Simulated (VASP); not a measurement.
Here is a VASP 6.6.1 calculation.

The input POSCAR:

```
BN
1.0
    0.0000000000      1.7458259068      1.7458259068
    1.7458259068      0.0000000000      1.7458259068
    1.7458259068      1.7458259068      0.0000000000
B N
1 1
Direct
    0.0000000000      0.0000000000      0.0000000000
    0.5000000000      0.5000000000      0.5000000000
```

Contents of INCAR.step1:

```
ALGO     = Normal         # electronic algorithm
EDIFF    = 1E-5           # SCF threshold, eV
ENCUT    = 600            # plane-wave cutoff, eV
GGA      = PE             # functional
ISMEAR   = -1             # smearing method
LASPH    = T              # aspherical terms in the spheres
LCHARG   = F              # write CHGCAR
LREAL    = F              # projectors in reciprocal space
LWAVE    = T              # write WAVECAR
NBANDS   = 11             # bands
NELM     = 100            # most SCF steps
PREC     = Accurate       # precision mode
SIGMA    = 0.02           # smearing width, eV
```

Contents of INCAR.step2:

```
ALGO     = Normal         # electronic algorithm
EDIFF    = 1E-7           # SCF threshold, eV
EDIFFG   = -0.005         # ionic threshold
ENCUT    = 600            # plane-wave cutoff, eV
GGA      = PE             # functional
HFSCREEN = 0.2079         # screening, 1/A
IBRION   = 2              # ionic algorithm
ISIF     = 3              # what is computed and relaxed
ISMEAR   = -1             # smearing method
ISTART   = 1            
LASPH    = T              # aspherical terms in the spheres
LCHARG   = F              # write CHGCAR
LHFCALC  = T              # exact exchange
LREAL    = F              # projectors in reciprocal space
LWAVE    = F              # write WAVECAR
NELM     = 100            # most SCF steps
NSW      = 80             # ionic steps
PREC     = Accurate       # precision mode
PRECFOCK = Normal       
SIGMA    = 0.02           # smearing width, eV
```

KPOINTS

```
k-points
0
Gamma
  8 8 8
```

Potentials or basis: VASP PAW PBE potentials, release 64 (B, N).

Run with:

```console
$ cat potpaw_PBE.64/B/POTCAR potpaw_PBE.64/N/POTCAR > POTCAR
$ cp INCAR.step1 INCAR
$ mpirun -np 1 vasp_std > vasp.out
$ cp INCAR.step2 INCAR
$ mpirun -np 1 vasp_std > vasp.out
```

(1) Estimate the relaxed cell.

(2) What does it give for the space group after relaxing (to 0.1 Å)?

## Answers

(1) a = 2.453 Å, b = 2.453 Å, c = 2.453 Å, α = 60.00°, β = 60.00°, γ = 60.00°.

(2) Fm-3m (No. 225).

Caveat: the structure was generated, so it needn't be the stable form of BN.

Run time: the HSE06 cell relaxation behind this (2 atoms in its input) needed 26 min on one MPI rank of AMD EPYC 9R45 (Zen 5). The host was shared with other jobs.
